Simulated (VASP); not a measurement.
Al2O3: single point with PBEsol

Crystal: Al2O3.

```
CELL_PARAMETERS angstrom
1.46969 0.84853 6.07746
-1.46969 0.84853 6.07746
0.00000 -1.69705 6.07746
ATOMIC_POSITIONS crystal
Al 0.80707 0.80707 0.80707
Al 0.30672 0.30672 0.30672
O 0.97179 0.97179 0.97179
O 0.41789 0.41789 0.41789
O 0.19354 0.19354 0.19354
```

This cell differs from its parent crystal: c/a of the conventional cell at fixed volume 6.2028.

```
Program                : VASP 6.6.1
Task                   : single point
Functional             : PBEsol
Potentials or basis    : VASP PAW PBE potentials, release 64 (Al, O)
Cutoff                 : 600 eV
k mesh                 : 9 × 9 × 9
Occupations            : gaussian, width 0.05 eV
Spin                   : no spin polarisation
Dipole correction      : no
Further INCAR settings : ALGO = Normal; EDIFF = 1e-06; NBANDS = 20
```

* Pressure: 3.3 GPa
* Largest force: 0.229 eV/Å
* Band gap on the k mesh: 4.31 eV

Forces in eV/Å, atoms in the order of the input:
```
Al   0.000  0.000 -0.229
Al   0.000  0.000  0.195
O    0.000  0.000 -0.007
O    0.000  0.000 -0.125
O    0.000  0.000  0.165
```

Stress tensor (GPa, compression positive):
```
 12.83   0.00   0.00
  0.00  12.83   0.00
  0.00   0.00 -15.68
```

Levels at points of the mesh, in eV from the valence-band top:
```tsv
k point	band 9	band 10	band 11	band 12	band 13	band 14	band 15	band 16
(0.00, 0.00, 0.00)	-1.32	-0.52	-0.52	0.00	4.31	7.79	8.08	12.80
```

Run time: 7.9 min on 1 thread of Intel Xeon 8259CL (shared host), peak memory 0.36 GiB.

Caveat: the stress differs along the axes, from -16 to 13 GPa; the PAW data sets were made with another functional, which shifts forces and pressure a little. A k mesh can miss the band edges.
